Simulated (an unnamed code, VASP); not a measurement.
**MgSe in VASP and in the unnamed code**

INCAR

```
SYSTEM = MgSe
ALGO = Normal
EDIFF = 1E-6
ENCUT = 600
GGA = PE
GGA_COMPAT = .False.
ISIF = 2
ISMEAR = 0
LASPH = .True.
LCHARG = .False.
LREAL = .False.
LWAVE = .False.
NBANDS = 11
NELM = 120
PREC = Accurate
SIGMA = 0.02
```

File KPOINTS:

```
k-points
0
Gamma
  8 8 8
  0 0 0
```

Contents of POSCAR:

```
MgSe
1.0
    0.0000000000      3.0608196791      3.0608196791
    3.0608196791      0.0000000000      3.0608196791
    3.0608196791      3.0608196791      0.0000000000
Mg Se
1 1
Direct
    0.0000000000      0.0000000000      0.0000000000
    0.7500000000      0.7500000000      0.7500000000
```

Input for the unnamed code:

```yaml
crystal:
  lattice:
    - [0.0, 3.0608196791, 3.0608196791]
    - [3.0608196791, 0.0, 3.0608196791]
    - [3.0608196791, 3.0608196791, 0.0]
  atoms:
    - { symbol: Mg, position: [0.0, 0.0, 0.0] }
    - { symbol: Se, position: [0.75, 0.75, 0.75] }
basis:
  ecutwfc: 420
kpoints:
  mp_grid: { grid: [8, 8, 8] }
hamiltonian:
  xc: pbe
scf:
  occupations: { method: gaussian, width: 0.02 }
output:
  forces: true
  stress: true
  eigenvalues: true
  write_density: true
  write_potential: true
  elf: true
  volumetric_format: npy
```

Alike in both runs: task single point; functional PBE; k mesh 8 × 8 × 8; occupations gaussian, width 0.02 eV; no spin polarisation.

|  | VASP | unnamed code |
| --- | --- | --- |
| version | VASP 6.6.1 | unnamed code |
| potentials or method | VASP PAW PBE potentials, release 64 (Mg, Se), cutoff 600 eV | scalar-relativistic, plane waves, PAW |
| valence electrons in the cell | 8 | 26 |

```csv
,VASP,unnamed code,unnamed code less VASP
gap on the k mesh at the Fermi level (eV),2.28,2.29,+0.009
least direct gap on the mesh (eV),2.28,2.29,+0.009
pressure (GPa),-2.5,-2.5,+0.06
```

VASP's potentials hold 8 valence electrons a cell and the unnamed code's 26, so a difference there can come from the potentials and not from the codes.

How long it took:

- unnamed code: 6.5 s of wall time on 1 thread (processor not recorded), started by `dft run input.yaml --threads 1 --pin off --max-ram 1331MiB --backend cpu --events-out ev --progress --plain --runs-dir out`.

Each time is that of a single run on a shared host, so it is rough. A time includes anything else that the run computed. The unnamed code was a development build.
